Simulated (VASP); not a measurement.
Here is a VASP 6.6.1 calculation.

The input INCAR:

```
SYSTEM = PbF2
ALGO = Normal
EDIFF = 1E-6
ENCUT = 520
GGA = PE
ISIF = 2
ISMEAR = 0
IVDW = 12
LASPH = .TRUE.
LCHARG = .FALSE.
LREAL = .FALSE.
LWAVE = .FALSE.
NBANDS = 21
NELM = 80
PREC = Accurate
SIGMA = 0.05
```

File KPOINTS:

```
k-points
0
G
  8 8 8
  0 0 0
```

POSCAR

```
PbF2
1.0
    0.0000000000      2.9698500000      3.0589455000
    2.9698500000      0.0000000000      3.0589455000
    2.9698500000      2.9698500000      0.0000000000
Pb F
1 2
Direct
    0.0000000000      0.0000000000      0.0000000000
    0.2500000000      0.2500000000      0.2500000000
    0.7500000000      0.7500000000      0.7500000000
```

Potentials or basis: VASP PAW PBE potentials, release 64 (Pb_d, F).

Command:

```sh
$ cat potpaw_PBE.64/Pb_d/POTCAR potpaw_PBE.64/F/POTCAR > POTCAR
$ mpirun -np 1 vasp_std > vasp.out
```

Question: What does it give for the dispersion energy per atom?

Answer: -0.148 eV.

Question: What does it give for the pressure?

Answer: -1.4 GPa.

Question: Estimate the band gap on the k mesh.

Answer: 4.35 eV (least direct gap 4.52 eV).

Stress tensor (GPa, compression positive):
```
-0.91  0.00  0.00
 0.00 -0.91  0.00
 0.00  0.00 -2.50
```

Caveat: the cell differs from its parent crystal (strain +0.000 along x and y, +0.030 along z); spin-orbit coupling is left out, which moves the levels of the heavy elements. A k mesh can miss the band edges.

The PBE+D3(BJ) single point behind this (3 atoms in its input) needed 21 s of wall time on one MPI rank of Intel Xeon 6975P-C (Granite Rapids). The host was shared, so the time is rough.
